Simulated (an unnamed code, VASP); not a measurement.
One calculation of Mg2Ge2N, two programs

```xyz
5
Lattice="4.4008 0.0000 0.0000 -2.2004 3.8112 0.0000 0.0000 0.0000 7.5068" Properties=species:S:1:pos:R:3 pbc="T T T"
Mg    0.0000    0.0000    5.5988
Mg    0.0000    0.0000    1.9080
Ge    0.0000    2.5408    3.7534
Ge    2.2004    1.2704    3.7534
N     0.0000    0.0000    0.0000
```

Alike in both runs: functional PBE; k mesh 12 × 12 × 6; occupations gaussian, width 0.1 eV; no spin polarisation.

The unnamed code relaxed the structure, and its values are those at the end. VASP's run is a single point on that final structure, the one shown.

```csv
,VASP,unnamed code
version,VASP 6.6.1,unnamed code
potentials or method,"VASP PAW PBE potentials, release 64 (Mg, Ge_d, N)","scalar-relativistic, plane waves, PAW"
plane-wave cutoff (eV),520,420
valence electrons in the cell,37,53
```

The unnamed code gave:

| Quantity | Value |
| --- | --- |
| gap on the k mesh at the Fermi level (eV) | none |
| pressure (GPa) | 0.0 |
| rms of the force components (eV/Å) | 0.000 |

**Question.** Which values does VASP return?

**Answer.** gap on the k mesh at the Fermi level (eV): none; pressure (GPa): 0.0; rms of the force components (eV/Å): 0.012.

A gap of «none» marks a metal or a gap that the smearing closes. The functional is the same, so the differences come from potentials, cutoffs and numerics. VASP's potentials hold 37 valence electrons a cell and the unnamed code's 53, so a difference there can come from the potentials and not from the codes.

Time and hardware:

- unnamed code: 146 s of wall time on 1 thread of an Intel Xeon at 2.7 GHz, started by `dft run input.yaml --threads 1 --pin off --max-ram 2560MiB --backend cpu --events-out ev --progress --plain --runs-dir out`.

Each run was timed once on a shared host, so it is rough. The unnamed code's time covers its whole relaxation, of 6 steps. The unnamed code was a development build. These times show the scale of the cost.
